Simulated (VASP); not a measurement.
# TiIn in VASP: single point with PBE

Aim: the single point of TiIn with PBE.

Program: VASP 6.6.1. These are calculated values, not measurements. Logs are shortened: lines on timing, memory, paths and dates and some standing lists are left out, and cuts for length are marked.

### Step 1. The cell of the first run

The cell holds a slab with vacuum, 6 atoms: a = 2.983 Å, b = 2.983 Å, c = 25.667 Å, α = 90.00°, β = 90.00°, γ = 90.00°.

### Step 2. Single point, PBE

The input, INCAR:

```
SYSTEM = TiIn
ALGO = Normal ; DIPOL = 0.5 0.5 0.500
EDIFF = 1E-6 ; ENCUT = 400
GGA = PE ; GGA_COMPAT = .False.
IDIPOL = 3 ; ISIF = 2
ISMEAR = -1 ; LASPH = .True.
LCHARG = .True. ; LDIPOL = .True.
LELF = .True. ; LREAL = .False.
LVACPOTAV = .True. ; LVHAR = .True.
LWAVE = .False. ; NBANDS = 46
NELM = 120 ; NELMDL = -8
PREC = Accurate ; SIGMA = 0.05
```

The input, KPOINTS:

```
k-points
0
Gamma
  9 9 1
  0 0 0
```

The input, POSCAR:

```
TiIn
1.0
    2.9825958131      0.0000000000      0.0000000000
    0.0000000000      2.9825958131      0.0000000000
    0.0000000000      0.0000000000     25.6665323750
Ti In
3 3
Direct
    0.5000000000      0.5000000000      0.2922093211
    0.5000000000      0.5000000000      0.4584418642
    0.5000000000      0.5000000000      0.6246744073
    0.0000000000      0.0000000000      0.3753255927
    0.0000000000      0.0000000000      0.5415581358
    0.0000000000      0.0000000000      0.7077906789
```

Potentials or basis: VASP PAW PBE potentials, release 64 (Ti_sv, In_d).

On the command line:

```bash
> cat potpaw_PBE.64/Ti_sv/POTCAR potpaw_PBE.64/In_d/POTCAR > POTCAR
> mpirun -np 1 vasp_std > vasp.out
```

OUTCAR:

```text
SYSTEM = TiIn
   EDIFF = 1E-6
   ENCUT = 400
   GGA = PE
   ISIF = 2
   ISMEAR = -1
   LASPH = .True.
   LREAL = .False.
   NELM = 120
   NELMDL = -8
   PREC = Accurate

 ion  position               nearest neighbor table
   1  0.500  0.500  0.292-   4 3.00   4 3.00   4 3.00   4 3.00
   2  0.500  0.500  0.458-   4 3.00   4 3.00   4 3.00   4 3.00   5 3.00   5 3.00   5 3.00   5 3.00

   3  0.500  0.500  0.625-   5 3.00   5 3.00   5 3.00   5 3.00   6 3.00   6 3.00   6 3.00   6 3.00

   4  0.000  0.000  0.375-   2 3.00   2 3.00   2 3.00   2 3.00   1 3.00   1 3.00   1 3.00   1 3.00

   5  0.000  0.000  0.542-   3 3.00   3 3.00   3 3.00   3 3.00   2 3.00   2 3.00   2 3.00   2 3.00

   6  0.000  0.000  0.708-   3 3.00   3 3.00   3 3.00   3 3.00

  LATTYP: Found a simple tetragonal cell.
 ALAT       =     2.9825958131
 C/A-ratio  =     8.6054343208

  Lattice vectors:

 A1 = (   2.9825958131,   0.0000000000,   0.0000000000)
 A2 = (   0.0000000000,   2.9825958131,   0.0000000000)
 A3 = (   0.0000000000,   0.0000000000,  25.6665323750)

Analysis of symmetry for initial positions (statically):
=====================================================================
 Subroutine PRICEL returns:
 Original cell was already a primitive cell.

 Routine SETGRP: Setting up the symmetry group for a
 simple tetragonal supercell.

 Subroutine GETGRP returns: Found  8 space group operations
 (whereof  8 operations were pure point group operations)
 out of a pool of 16 trial point group operations.

The static configuration has the point symmetry C_4v.

Analysis of symmetry for dynamics (positions and initial velocities):
=====================================================================
 Subroutine PRICEL returns:
 Original cell was already a primitive cell.

 Routine SETGRP: Setting up the symmetry group for a
 simple tetragonal supercell.

 Subroutine GETGRP returns: Found  8 space group operations
 (whereof  8 operations were pure point group operations)
 out of a pool of 16 trial point group operations.

The dynamic configuration has the point symmetry C_4v.

 Subroutine INISYM returns: Found  8 space group operations
 (whereof  8 operations are pure point group operations),
 and found     1 'primitive' translations

----------------------------------------------------------------------------------------

                                     Primitive cell

  volume of cell :     228.3263

  direct lattice vectors                    reciprocal lattice vectors
     2.982595813  0.000000000  0.000000000     0.335278416  0.000000000  0.000000000
     0.000000000  2.982595813  0.000000000     0.000000000  0.335278416  0.000000000
     0.000000000  0.000000000 25.666532375     0.000000000  0.000000000  0.038961243

  length of vectors
     2.982595813  2.982595813 25.666532375     0.335278416  0.335278416  0.038961243

  position of ions in fractional coordinates (direct lattice)
     0.500000000  0.500000000  0.292209321
     0.500000000  0.500000000  0.458441864
     0.500000000  0.500000000  0.624674407
     0.000000000  0.000000000  0.375325593
     0.000000000  0.000000000  0.541558136
     0.000000000  0.000000000  0.707790679

  ion indices of the primitive-cell ions
   primitive index   ion index
                 1           1
                 2           2
                 3           3
                 4           4
                 5           5
                 6           6

----------------------------------------------------------------------------------------

 KPOINTS: k-points

Automatic generation of k-mesh.
 Grid dimensions read from file:
 generate k-points for:    9    9    1

 Generating k-lattice:

  Cartesian coordinates                     Fractional coordinates (reciprocal lattice)
     0.037253157  0.000000000  0.000000000     0.111111111  0.000000000  0.000000000
     0.000000000  0.037253157  0.000000000     0.000000000  0.111111111  0.000000000
     0.000000000  0.000000000  0.038961243     0.000000000  0.000000000  1.000000000

  Length of vectors
     0.037253157  0.037253157  0.038961243

  Shift w.r.t. Gamma in fractional coordinates (k-lattice)
     0.000000000  0.000000000  0.000000000

 Subroutine IBZKPT returns following result:
 ===========================================

 Found     15 irreducible k-points:

 Following reciprocal coordinates:
            Coordinates               Weight
  0.000000  0.000000  0.000000      1.000000
  0.111111  0.000000  0.000000      4.000000
  0.222222  0.000000  0.000000      4.000000
  0.333333  0.000000  0.000000      4.000000
  0.444444  0.000000  0.000000      4.000000
  0.111111  0.111111  0.000000      4.000000
  0.222222  0.111111  0.000000      8.000000
  0.333333  0.111111  0.000000      8.000000
  0.444444  0.111111  0.000000      8.000000
  0.222222  0.222222  0.000000      4.000000
  0.333333  0.222222  0.000000      8.000000
  0.444444  0.222222  0.000000      8.000000
  0.333333  0.333333  0.000000      4.000000
  0.444444  0.333333  0.000000      8.000000
  0.444444  0.444444  0.000000      4.000000
   k-points           NKPTS =     15   k-points in BZ     NKDIM =     15   number of bands    NBANDS=     46
   number of dos      NEDOS =    301   number of ions     NIONS =      6
   total plane-waves  NPLWV =  67200
   dimension x,y,z NGX =    20 NGY =   20 NGZ =  168
   dimension x,y,z NGXF=    40 NGYF=   40 NGZF=  336
   ions per type =               3   3
   NGX,Y,Z   is equivalent  to a cutoff of  11.15, 11.15, 10.88 a.u.
   NGXF,Y,Z  is equivalent  to a cutoff of  22.30, 22.30, 21.76 a.u.
 SYSTEM =  TiIn
   PREC   = accura    normal or accurate (medium, high low for compatibility)
   ISTART =      0    job   : 0-new  1-cont  2-samecut
   ICHARG =      2    charge: 1-file 2-atom 10-const
   ISPIN  =      1    spin polarized calculation?
   LNONCOLLINEAR =      F non collinear calculations
   LSORBIT =      F    spin-orbit coupling
   LASPH  =      T    aspherical Exc in radial PAW
   ENCUT  =  400.0 eV  29.40 Ry    5.42 a.u.   4.86  4.86 41.86*2*pi/ulx,y,z
   NELM   =    120;   NELMIN=  2; NELMDL= -8     # of ELM steps
   EDIFF  = 0.1E-05   stopping-criterion for ELM
   LREAL  =      F    real-space projection
   EDIFFG = 0.1E-04   stopping-criterion for IOM
   NSW    =      0    number of steps for IOM
   IBRION =     -1    ionic relax: 0-MD 1-quasi-New 2-CG
   NFREE  =      0    steps in history (QN), initial steepest desc. (CG)
   ISIF   =      2    stress and relaxation
   ISYM   =      2    0-nonsym 1-usesym 2-fastsym
   POTIM  = 0.5000    time-step for ionic-motion
   TEBEG  =    0.0;   TEEND  =   0.0 temperature during run
   PSTRESS=    0.0 pullay stress
   NELECT =      75.0000    total number of electrons
   NUPDOWN=      -1.0000    fix difference up-down
   EMIN   =  10.00;   EMAX   =-10.00  energy-range for DOS
   EFERMI =   0.00;   METHOD = LEGACY
   ISMEAR =    -1;   SIGMA  =   0.05  broadening in eV -4-tet -1-fermi 0-gaus
   EFERMI_NEDOS =   21; number of points for ismear=-14 and -15
   IALGO  =     38    algorithm
   IMIX   =      4    mixing-type and parameters
     AMIX     =   0.40;   BMIX     =  1.00
     AMIX_MAG =   1.60;   BMIX_MAG =  1.00
  volume/ion in A,a.u.               =      38.05       256.80
  Fermi-wavevector in a.u.,A,eV,Ry     =   1.129562  2.134562 17.359801  1.275909
  Thomas-Fermi vector in A             =   2.266255
   LORBIT       =      0    0 simple, 1 ext, 2 COOP (PROOUT), +10 PAW based schemes
   GGA     = PE    functional components
   LHFCALC =     F    Hartree Fock is set to
   AEXX    =    0.0000 exact exchange contribution
   IVDW    =     0    specifies the selected vdW correction
   LEPSILON=     F    determine dielectric tensor
   LRPA    =     F    only Hartree local field effects (RPA)
 non-spin polarized calculation
  energy-cutoff  :      400.00
  volume of cell :      228.33
 maximum number of plane-waves:      4178
 NGX is ok and might be reduce to    20
   NGX =  9   NGY =  9   NGZ = 83

 dipolmoment           0.000000      0.000000      0.000561 electrons x Angstroem

 number of electron      75.0000021 magnetization

 dipolmoment           0.000000      0.000000     -0.002493 electrons x Angstroem

 Free energy of the ion-electron system (eV)
  ---------------------------------------------------
  ext. energy  EPLUGINS =         0.00000000
  ---------------------------------------------------
  free energy    TOTEN  =       -30.16606144 eV

  energy without entropy =      -30.10264955  energy(sigma->0) =      -30.13435549

 E-fermi :   2.7134     XC(G=0):  -6.5393

 val. band max:        2.7099384908   @ k =   0.2222   0.1111   0.0000
 cond. band min:       2.7354531657   @ k =   0.3333   0.0000   0.0000
 fundamental gap:      0.0255146749
 Fermi energy:         2.7134075923

 k-point     1 :       0.0000    0.0000    0.0000
  band No.  band energies     occupation
      1     -54.4863      2.00000
      2     -54.2643      2.00000
      3     -54.2018      2.00000
      4     -30.9539      2.00000
      5     -30.7333      2.00000
      6     -30.6545      2.00000
[... 38 lines left out ...]
     45       4.4020      0.00000
     46       4.4020      0.00000

 k-point     2 :       0.1111    0.0000    0.0000
  band No.  band energies     occupation
      1     -54.4828      2.00000
      2     -54.2607      2.00000
      3     -54.1982      2.00000
      4     -30.9504      2.00000
      5     -30.7294      2.00000
      6     -30.6506      2.00000
[... 38 lines left out ...]
     45       4.4184      0.00000
     46       4.6164      0.00000

 k-point     3 :       0.2222    0.0000    0.0000
  band No.  band energies     occupation
      1     -54.4741      2.00000
      2     -54.2518      2.00000
      3     -54.1892      2.00000
      4     -30.9414      2.00000
      5     -30.7194      2.00000
      6     -30.6407      2.00000
[... 577 lines left out ...]
     45       4.5923      0.00000
     46       5.0332      0.00000

 k-point    15 :       0.4444    0.4444    0.0000
  band No.  band energies     occupation
      1     -54.4301      2.00000
      2     -54.2066      2.00000
      3     -54.1439      2.00000
      4     -30.8970      2.00000
      5     -30.7315      2.00000
      6     -30.7308      2.00000
[... 38 lines left out ...]
     45       4.9464      0.00000
     46       5.4085      0.00000

------------------------ aborting loop because EDIFF is reached ----------------------------------------

  FORCE on cell =-STRESS in cart. coord.  units (eV):
  Direction    XX          YY          ZZ          XY          YZ          ZX
  --------------------------------------------------------------------------------------
  -------------------------------------------------------------------------------------
  Total       -0.7554069     -0.7554069     -0.0421656      0.0000000      0.0000000      0.0000000
  in kB       -5.3007282     -5.3007282     -0.2958781      0.0000000      0.0000000      0.0000000
  external PRESSURE =      -3.6324448 kB  Pullay stress =       0.0000000 kB

 VOLUME and BASIS-vectors are now :
 -----------------------------------------------------------------------------
  energy-cutoff  :      400.00
  volume of cell :      228.33
      direct lattice vectors                 reciprocal lattice vectors
     2.982595813  0.000000000  0.000000000     0.335278416  0.000000000  0.000000000
     0.000000000  2.982595813  0.000000000     0.000000000  0.335278416  0.000000000
     0.000000000  0.000000000 25.666532375     0.000000000  0.000000000  0.038961243

 POSITION                                       TOTAL-FORCE (eV/Angst)
 -----------------------------------------------------------------------------------
      1.49130      1.49130      7.50000         0.000000      0.000000      0.090186
      1.49130      1.49130     11.76661         0.000000      0.000000      0.077226
      1.49130      1.49130     16.03323         0.000000     -0.000000      0.175157
      0.00000      0.00000      9.63331         0.000000      0.000000     -0.201554
      0.00000      0.00000     13.89992         0.000000      0.000000     -0.078374
      0.00000      0.00000     18.16653        -0.000000      0.000000     -0.062640
 -----------------------------------------------------------------------------------
    total drift:                               -0.000000      0.000000      0.001347

  FREE ENERGIE OF THE ION-ELECTRON SYSTEM (eV)
  ---------------------------------------------------
  free  energy   TOTEN  =       -30.1660614371 eV

  energy  without entropy=      -30.1026495452  energy(sigma->0) =      -30.13435549

 vacuum level on the upper side and lower side of the slab         6.870         6.921
```

Run time: 5.8 min. Hardware: 1 thread of Intel Xeon (Emerald Rapids), shared host; peak memory 0.29 GiB.

What came out:

```yaml
Free_energy: -30.1661 eV
Largest_force: 0.202 eV/Å
Band_gap_on_the_k_mesh: zero (an odd number of electrons rules out a gap without spin polarisation)
```

Forces in eV/Å, atoms in the order of the input:
```
Ti   0.000  0.000  0.090
Ti   0.000  0.000  0.077
Ti   0.000  0.000  0.175
In   0.000  0.000 -0.202
In   0.000  0.000 -0.078
In   0.000  0.000 -0.063
```

Levels at points of the mesh, in eV from the Fermi level:
```
           k point  band 36  band 37  band 38  band 39  band 40  band 41
(0.00, 0.00, 0.00)    -0.66    -0.63    -0.03     0.05     0.24     1.33
```

Caveat: spin-orbit coupling is left out, which moves the levels of the heavy elements.

The gap in the log of VASP goes by the Fermi energy; the results here count the filled bands.